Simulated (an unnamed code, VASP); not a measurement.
## Two plane-wave programs on Hf5Ta

```xyz
6
Lattice="3.1190 0.0000 0.0000 0.0000 4.9421 0.0000 0.0000 0.0000 22.3026" Properties=species:S:1:pos:R:3 pbc="T T T"
Ta    2.3392    3.7065    8.0993
Hf    0.7797    1.2355    8.9818
Hf    0.7797    3.7065   10.6459
Hf    2.3392    1.2355   11.6567
Hf    2.3392    3.7065   13.3208
Hf    0.7797    1.2355   14.2033
```

Alike in both runs: task single point; functional LDA; k mesh 12 × 8 × 1; occupations fermi-dirac, width 0.05 eV; no spin polarisation.

|  | VASP | unnamed code |
| --- | --- | --- |
| version | VASP 6.6.1 | unnamed code |
| potentials or method | VASP PAW LDA potentials, release 64 (Ta_pv, Hf_pv) | PAW with the unnamed code's default frozen-core files, scalar-relativistic |
| plane-wave cutoff (eV) | 520 | 420 |
| valence electrons in the cell | 61 | 143 |

```tsv
	VASP	unnamed code	unnamed code less VASP
rms of the force components (eV/Å)	0.414	0.415	+0.0008
```

LDA's correlation is that of Perdew and Zunger in VASP and of Perdew and Wang (1992) in the unnamed code. Atom by atom the forces differ by 0.005 eV/Å (rms over components). VASP's potentials hold 61 valence electrons a cell and the unnamed code's 143, so a difference there can come from the potentials and not from the codes.

Neither program's run includes spin-orbit coupling.

Cost of the runs:

- unnamed code: 25 s of wall time on 2 threads of an Intel Xeon 6975P-C (Granite Rapids), started by `dft run input.yaml --threads 2 --pin off --max-ram 4096MiB --backend cpu --events-out ev --progress --plain --runs-dir out`.

Each time is that of a single run on a shared host, so it is rough. A run may also have computed things that aren't shown. The unnamed code was a development build.
